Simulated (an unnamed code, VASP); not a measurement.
One calculation of CuAu3, two programs

```xyz
4
Lattice="-1.9906 1.9906 4.0821 1.9906 -1.9906 4.0821 1.9906 1.9906 -4.0821" Properties=species:S:1:pos:R:3 pbc="T T T"
Au   -0.0232    0.0055    4.0846
Au    2.0306    0.0488    2.0245
Au   -0.0349    1.9683    2.0080
Cu   -0.0271   -0.0264   -0.0245
```

Change from the starting cell: atoms moved at random, drawn with an rms of 0.05 Å.

Alike in both runs: task single point; functional PBEsol; k mesh 9 × 9 × 9; occupations fermi-dirac, width 0.05 eV; no spin polarisation.

|  | VASP | unnamed code |
| --- | --- | --- |
| version | VASP 6.6.1 | unnamed code |
| potentials or method | VASP PAW PBE potentials, release 64 (Au, Cu), cutoff 520 eV | all-electron LAPW, scalar-relativistic |

|  | VASP | unnamed code | unnamed code less VASP |
| --- | --- | --- | --- |
| gap on the k mesh at the Fermi level (eV) | none | none | - |
| pressure (GPa) | -4.1 | -4.0 | +0.08 |
| traceless stress, the component that is largest in VASP (GPa) | -0.65 | -0.66 | -0.009 |
| rms of the force components (eV/Å) | 0.302 | 0.304 | +0.0021 |

VASP's potentials were made for PBE, not for PBEsol. Atom by atom the forces differ by 0.002 eV/Å (rms over components). A gap of «none» marks a metal or a gap that the smearing closes. The unnamed code ran all-electron here, and VASP with PAW potentials.

Neither program's run includes spin-orbit coupling.

Run times:

- unnamed code: 25 min of wall time on 2 threads of an Intel Xeon at 2.5 GHz (Skylake/Cascade Lake), started by `dft run input.yaml --threads 2 --pin off --max-ram 8192MiB --backend cpu --events-out ev --progress --plain --runs-dir out`.

Each run was timed once on a host shared with other jobs, which can slow it. A time includes anything else that the run computed. The unnamed code was a development build. These times show the scale of the cost.
